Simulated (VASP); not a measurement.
Here is a VASP 6.6.1 calculation.

File INCAR:

```
SYSTEM = AlRu2Br2
PREC = Accurate
ENCUT = 500
EDIFF = 1E-6
ISMEAR = 0
SIGMA = 0.0106
LREAL = .False.
LASPH = .True.
NELM = 120
ALGO = Normal
ISIF = 2
LWAVE = .False.
LCHARG = .False.
GGA = PE
NBANDS = 30
GGA_COMPAT = .False.
```

File KPOINTS:

```
Automatic mesh
0
Gamma
  6 6 6
  0 0 0
```

POSCAR

```
AlRu2Br2
1.0
    0.0000000000      4.4532890000      0.0000002151
    4.4532890000      0.0000000000      0.0000002151
    2.2266447500      2.2266447500     -5.1750417849
Ru Br Al
2 2 1
Direct
    0.7500000000      0.2500000000      0.5000000000
    0.2500000000      0.7500000000      0.5000000000
    0.3575103661      0.3575103661      0.2849792679
    0.6424896339      0.6424896339      0.7150207321
    0.0000000000      0.0000000000      0.0000000000
```

Potentials or basis: VASP PAW PBE potentials, release 64 (Ru_pv, Br, Al).

Run with:

```sh
$ cat potpaw_PBE.64/Ru_pv/POTCAR potpaw_PBE.64/Br/POTCAR potpaw_PBE.64/Al/POTCAR > POTCAR
$ mpirun -np 1 vasp_std > vasp.out
```

Task: What does it give for the band gap on the k mesh?

Result: Zero (an odd number of electrons rules out a gap without spin polarisation).

Task: Predict the pressure.

Result: 0.9 GPa.

Stress tensor (GPa, compression positive):
```
-0.61  0.00  0.00
 0.00 -0.61  0.00
 0.00  0.00  3.83
```

Run time: the PBE single point behind this (5 atoms in its input) took 62 s of wall time on one MPI rank of Intel Xeon 8481C. The host was shared with other jobs, which can slow a run.
